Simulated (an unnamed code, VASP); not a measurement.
# Mn2CoS4 in VASP and in the unnamed code

```
Co Mn S
1.0
     0.00000    4.71699    4.71699
     4.71699    0.00000    4.71699
     4.71699    4.71699    0.00000
Co Mn S
2 4 8
Cartesian
  1.1792 1.1792 1.1792
  8.2547 8.2547 8.2547
  4.7170 4.7170 4.7170
  4.7170 2.3585 2.3585
  2.3585 2.3585 4.7170
  2.3585 4.7170 2.3585
  2.4887 2.4887 2.4887
  6.9453 4.8472 4.8472
  4.5868 4.5868 2.4887
  4.8472 6.9453 4.8472
  2.4887 4.5868 4.5868
  6.9453 6.9453 6.9453
  4.5868 2.4887 4.5868
  4.8472 4.8472 6.9453
```

Alike in both runs: task single point; functional r2SCAN; k mesh 6 × 6 × 6; occupations fermi-dirac, width 0.1117 eV; no spin polarisation.

```csv
,VASP,unnamed code
version,VASP 6.6.1,unnamed code
potentials or method,"VASP PAW PBE potentials, release 64 (Co, Mn_pv, S)",PAW plane waves
plane-wave cutoff (eV),520,500
valence electrons in the cell,118,142
```

The unnamed code gave:

```
pressure (GPa)                     : 1.6
rms of the force components (eV/Å) : 1.096
```

What did VASP give for the same quantities?

Pressure (GPa): 1.4; rms of the force components (eV/Å): 1.090.

VASP's potentials were made for PBE, not for r2SCAN. Atom by atom the forces differ by 0.006 eV/Å (rms over components). The functional is the same, so the differences come from potentials, cutoffs and numerics. VASP's potentials hold 118 valence electrons a cell and the unnamed code's 142, so a difference there can come from the potentials and not from the codes.
